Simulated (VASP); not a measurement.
# CoSn (P6/mmm) in VASP: relaxation of cell and atoms with PBE

Aim: the relaxation of cell and atoms of CoSn with PBE.

All numbers are computed with VASP 6.6.1; they aren't measurements. Logs are shortened: lines on timing, memory, paths and dates and some standing lists are left out, and cuts for length are marked.

## (1) The cell of the first run

It takes space group P6/mmm (No. 191, hexagonal). Conventional cell: a = 5.297 Å, b = 5.297 Å, c = 4.230 Å, α = 90.00°, β = 90.00°, γ = 120.00°. Within 3.4 Å of Co (site symmetry mmm) lie 6 Sn at 2.61 to 2.65 Å and 4 Co at 2.65 Å. Within 3.4 Å of Sn (site symmetry -6m2) lie 6 Co at 2.61 Å and 3 Sn at 3.06 Å. Within 3.5 Å of Sn (site symmetry 6/mmm) lie 6 Co at 2.65 Å.

## (2) Relaxation of cell and atoms, PBE

File INCAR:

```
SYSTEM = CoSn
PREC = Accurate ; ENCUT = 600
EDIFF = 1E-6 ; ISMEAR = -1
SIGMA = 0.15 ; LREAL = .FALSE.
LASPH = .TRUE. ; NELM = 80
ALGO = Fast ; ISIF = 3
LWAVE = .FALSE. ; LCHARG = .FALSE.
GGA = PE ; IBRION = 2
NSW = 80 ; EDIFFG = -0.001
```

File KPOINTS:

```
Automatic mesh
0
G
  10 10 8
  0 0 0
```

File POSCAR:

```
CoSn
1.0
    5.2966106571      0.0000000000      0.0000000000
   -2.6483053286      4.5869993830      0.0000000000
    0.0000000000      0.0000000000      4.2302439058
Co Sn
3 3
Direct
    0.0000000000      0.5000000000      0.0000000000
    0.5000000000      0.5000000000      0.0000000000
    0.5000000000      0.0000000000      0.0000000000
    0.6666666667      0.3333333333      0.5000000000
    0.3333333333      0.6666666667      0.5000000000
    0.0000000000      0.0000000000      0.0000000000
```

Potentials or basis: VASP PAW PBE potentials, release 64 (Co, Sn_d).

Launch:

```sh
$ cat potpaw_PBE.64/Co/POTCAR potpaw_PBE.64/Sn_d/POTCAR > POTCAR
$ mpirun -np 1 vasp_std > vasp.out
```

OUTCAR:

```text
SYSTEM = CoSn
   PREC = Accurate
   ENCUT = 600
   EDIFF = 1E-6
   ISMEAR = -1
   LREAL = .FALSE.
   LASPH = .TRUE.
   NELM = 80
   ISIF = 3
   GGA = PE
   IBRION = 2
   NSW = 80
   EDIFFG = -0.001

 ion  position               nearest neighbor table
   1  0.000  0.500  0.000-   4 2.61   5 2.61   4 2.61   5 2.61   3 2.65   3 2.65   2 2.65   2 2.65
                             6 2.65   6 2.65
   2  0.500  0.500  0.000-   4 2.61   5 2.61   4 2.61   5 2.61   6 2.65   6 2.65   1 2.65   1 2.65
                             3 2.65   3 2.65
   3  0.500  0.000  0.000-   4 2.61   5 2.61   4 2.61   5 2.61   1 2.65   1 2.65   6 2.65   6 2.65
                             2 2.65   2 2.65
   4  0.667  0.333  0.500-   1 2.61   1 2.61   3 2.61   3 2.61   2 2.61   2 2.61   5 3.06   5 3.06
                             5 3.06   6 3.72   6 3.72   6 3.72   6 3.72   6 3.72   6 3.72
   5  0.333  0.667  0.500-   1 2.61   1 2.61   3 2.61   3 2.61   2 2.61   2 2.61   4 3.06   4 3.06
                             4 3.06   6 3.72   6 3.72   6 3.72   6 3.72   6 3.72   6 3.72
   6  0.000  0.000  0.000-   2 2.65   2 2.65   3 2.65   3 2.65   1 2.65   1 2.65   5 3.72   4 3.72
                             5 3.72   4 3.72   4 3.72   5 3.72   5 3.72   4 3.72   5 3.72   5 3.72

  LATTYP: Found a hexagonal cell.
 ALAT       =     5.2966106571
 C/A-ratio  =     0.7986699759

  Lattice vectors:

 A1 = (   5.2966106571,   0.0000000000,   0.0000000000)
 A2 = (  -2.6483053286,   4.5869993830,   0.0000000000)
 A3 = (   0.0000000000,   0.0000000000,   4.2302439058)

Analysis of symmetry for initial positions (statically):
=====================================================================
 Subroutine PRICEL returns:
 Original cell was already a primitive cell.

 Routine SETGRP: Setting up the symmetry group for a
 hexagonal supercell.

 Subroutine GETGRP returns: Found 24 space group operations
 (whereof 24 operations were pure point group operations)
 out of a pool of 24 trial point group operations.

The static configuration has the point symmetry D_6h.

Analysis of symmetry for dynamics (positions and initial velocities):
=====================================================================
 Subroutine PRICEL returns:
 Original cell was already a primitive cell.

 Routine SETGRP: Setting up the symmetry group for a
 hexagonal supercell.

 Subroutine GETGRP returns: Found 24 space group operations
 (whereof 24 operations were pure point group operations)
 out of a pool of 24 trial point group operations.

The dynamic configuration has the point symmetry D_6h.

 Subroutine INISYM returns: Found 24 space group operations
[... 115 lines left out ...]
   PSTRESS=    0.0 pullay stress
   NELECT =      69.0000    total number of electrons
   NUPDOWN=      -1.0000    fix difference up-down
   EMIN   =  10.00;   EMAX   =-10.00  energy-range for DOS
   EFERMI =   0.00;   METHOD = LEGACY
   ISMEAR =    -1;   SIGMA  =   0.15  broadening in eV -4-tet -1-fermi 0-gaus
   EFERMI_NEDOS =   21; number of points for ismear=-14 and -15
   IALGO  =     68    algorithm
   IMIX   =      4    mixing-type and parameters
     AMIX     =   0.40;   BMIX     =  1.00
     AMIX_MAG =   1.60;   BMIX_MAG =  1.00
  volume/ion in A,a.u.               =      17.13       115.59
  Fermi-wavevector in a.u.,A,eV,Ry     =   1.433487  2.708898 27.958415  2.054886
  Thomas-Fermi vector in A             =   2.553000
   LORBIT       =      0    0 simple, 1 ext, 2 COOP (PROOUT), +10 PAW based schemes
   GGA     = PE    functional components
   LHFCALC =     F    Hartree Fock is set to
   AEXX    =    0.0000 exact exchange contribution
   IVDW    =     0    specifies the selected vdW correction
   LEPSILON=     F    determine dielectric tensor
   LRPA    =     F    only Hartree local field effects (RPA)
 conjugate gradient relaxation of ions
 non-spin polarized calculation
 RMM-DIIS sequential band-by-band and
  energy-cutoff  :      600.00
  volume of cell :      102.78
 maximum number of plane-waves:      3467
   NGX = 21   NGY = 21   NGZ = 17

--------------------------------------- Ionic step        1  -------------------------------------------

 number of electron      69.0000012 magnetization

 Free energy of the ion-electron system (eV)
  ---------------------------------------------------
  ext. energy  EPLUGINS =         0.00000000
  ---------------------------------------------------
  free energy    TOTEN  =       -33.40269196 eV

  energy without entropy =      -33.04204219  energy(sigma->0) =      -33.22236708

------------------------ aborting loop because EDIFF is reached ----------------------------------------

  FORCE on cell =-STRESS in cart. coord.  units (eV):
  Direction    XX          YY          ZZ          XY          YZ          ZX
  --------------------------------------------------------------------------------------
  -------------------------------------------------------------------------------------
  Total       -0.0652018     -0.0652018      0.7789576      0.0000000      0.0000000      0.0000000
  in kB       -1.0164318     -1.0164318     12.1431750      0.0000000      0.0000000      0.0000000
  external PRESSURE =       3.3701038 kB  Pullay stress =       0.0000000 kB
[... 227 lines left out ...]
--------------------------------------- Ionic step        7  -------------------------------------------

 number of electron      69.0000021 magnetization

 Free energy of the ion-electron system (eV)
  ---------------------------------------------------
  ext. energy  EPLUGINS =         0.00000000
  ---------------------------------------------------
  free energy    TOTEN  =       -33.40494837 eV

  energy without entropy =      -33.03769052  energy(sigma->0) =      -33.22131945

 E-fermi :   9.8053     XC(G=0): -11.6950

 val. band max:        9.7752954869   @ k =   0.2000   0.1000   0.0000
 cond. band min:       9.8126729110   @ k =   0.4000   0.0000   0.2500
 fundamental gap:      0.0373774241
 Fermi energy:         9.8053407382

 k-point     1 :       0.0000    0.0000    0.0000
  band No.  band energies     occupation
      1     -11.7691      2.00000
      2     -11.6618      2.00000
      3     -11.6618      2.00000
      4     -11.6442      2.00000
      5     -11.6442      2.00000
      6     -11.5461      2.00000
[... 1045 lines left out ...]
     40      13.1418      0.00000
     41      13.7629      0.00000

 [... further k-points ...]

------------------------ aborting loop because EDIFF is reached ----------------------------------------

  FORCE on cell =-STRESS in cart. coord.  units (eV):
  Direction    XX          YY          ZZ          XY          YZ          ZX
  --------------------------------------------------------------------------------------
  -------------------------------------------------------------------------------------
  Total       -0.0044845     -0.0044845      0.0000591      0.0000000     -0.0000000      0.0000000
  in kB       -0.0697424     -0.0697424      0.0009191      0.0000000     -0.0000000      0.0000000
  external PRESSURE =      -0.0461885 kB  Pullay stress =       0.0000000 kB
[... 21 lines left out ...]
  FREE ENERGIE OF THE ION-ELECTRON SYSTEM (eV)
  ---------------------------------------------------
  free  energy   TOTEN  =       -33.4049483694 eV

  energy  without entropy=      -33.0376905246  energy(sigma->0) =      -33.22131945

 reached required accuracy - stopping structural energy minimisation
```

OSZICAR:

```text
N       E                     dE             d eps       ncg     rms          rms(c)
DAV:   1     0.722557065285E+03    0.72256E+03   -0.34830E+04  5812   0.291E+03
DAV:   2     0.746591211322E+02   -0.64790E+03   -0.63408E+03  5740   0.683E+02
DAV:   3    -0.302608621842E+02   -0.10492E+03   -0.10242E+03  5856   0.246E+02
[... 60 lines left out ...]
       N       E                     dE             d eps       ncg     rms          rms(c)
DAV:   1    -0.334049503315E+02   -0.22966E-05   -0.38721E-05  6624   0.665E-02    0.104E-02
RMM:   2    -0.334049514175E+02   -0.10861E-05   -0.17293E-05  4901   0.350E-02    0.130E-02
RMM:   3    -0.334049488657E+02    0.25518E-05   -0.74203E-06  4398   0.235E-02    0.343E-03
RMM:   4    -0.334049483694E+02    0.49626E-06   -0.46488E-07  2954   0.515E-03
   7 F= -.33404948E+02 E0= -.33221319E+02  d E =-.245209E-03
```

Run time: 13 min. Hardware: 1 thread of Intel Xeon 6975P-C (Granite Rapids), shared host; peak memory 0.46 GiB.

What came out:

```yaml
Free_energy: -33.4049 eV
Relaxed_volume: 17.17 Å³/atom
Relaxed_cell: a = 5.288 Å, b = 5.288 Å, c = 4.255 Å, α = 90.00°, β = 90.00°, γ = 120.00°
Space_group_after_relaxing_to_0.1_Å: P6/mmm (No. 191)
Energy_gained_by_relaxing: 0.4 meV/atom
Ionic_steps: 7
Pressure_after_relaxing: 0.0 GPa
Band_gap_on_the_k_mesh: zero (an odd number of electrons rules out a gap without spin polarisation)
```

The path:
| step | energy change (eV) | largest force (eV/Å) | pressure (GPa) | volume (Å³) |
| --- | --- | --- | --- | --- |
| 1 | 0.0000 | 0.0000 | 0.34 | 102.78 |
| 2 | -0.0019 | 0.0000 | -0.34 | 103.31 |
| 3 | -0.0020 | 0.0000 | -0.26 | 103.22 |
| 4 | -0.0022 | 0.0000 | 0.13 | 102.91 |
| 5 | -0.0023 | 0.0000 | -0.01 | 103.03 |
| 6 | -0.0023 | 0.0000 | 0.01 | 103.02 |
| 7 | -0.0023 | 0.0000 | 0.00 | 103.02 |

Final structure:
```xyz
6
Lattice="5.2877 0.0000 0.0000 -2.6439 4.5793 0.0000 0.0000 0.0000 4.2546" Properties=species:S:1:pos:R:3 pbc="T T T"
Co   -1.3219    2.2897    0.0000
Co    1.3219    2.2897    0.0000
Co    2.6439    0.0000    0.0000
Sn    2.6439    1.5264    2.1273
Sn    0.0000    3.0529    2.1273
Sn    0.0000    0.0000    0.0000
```

Levels at points of the mesh, in eV from the Fermi level:
| k point | band 31 | band 32 | band 33 | band 34 | band 35 | band 36 | band 37 | band 38 |
| --- | --- | --- | --- | --- | --- | --- | --- | --- |
| (0.00, 0.00, 0.00) | -0.57 | -0.54 | -0.49 | -0.49 | 0.36 | 0.47 | 1.24 | 1.24 |
| (0.50, 0.00, 0.00) | -0.77 | -0.55 | -0.51 | 0.59 | 0.87 | 1.54 | 1.66 | 2.28 |
| (0.00, 0.00, 0.50) | -1.01 | -0.59 | -0.57 | -0.57 | -0.54 | -0.54 | -0.15 | 0.37 |
| (0.50, 0.00, 0.50) | -1.02 | -0.79 | -0.58 | -0.53 | -0.53 | -0.27 | 0.36 | 1.11 |

Caveat: spin-orbit coupling is left out, which moves the levels of the heavy elements; the run has no spin polarisation. Spin polarisation is off, so any magnetic state and its effect on volume and gap are missing.

The gap in the log of VASP goes by the Fermi energy; the results here count the filled bands.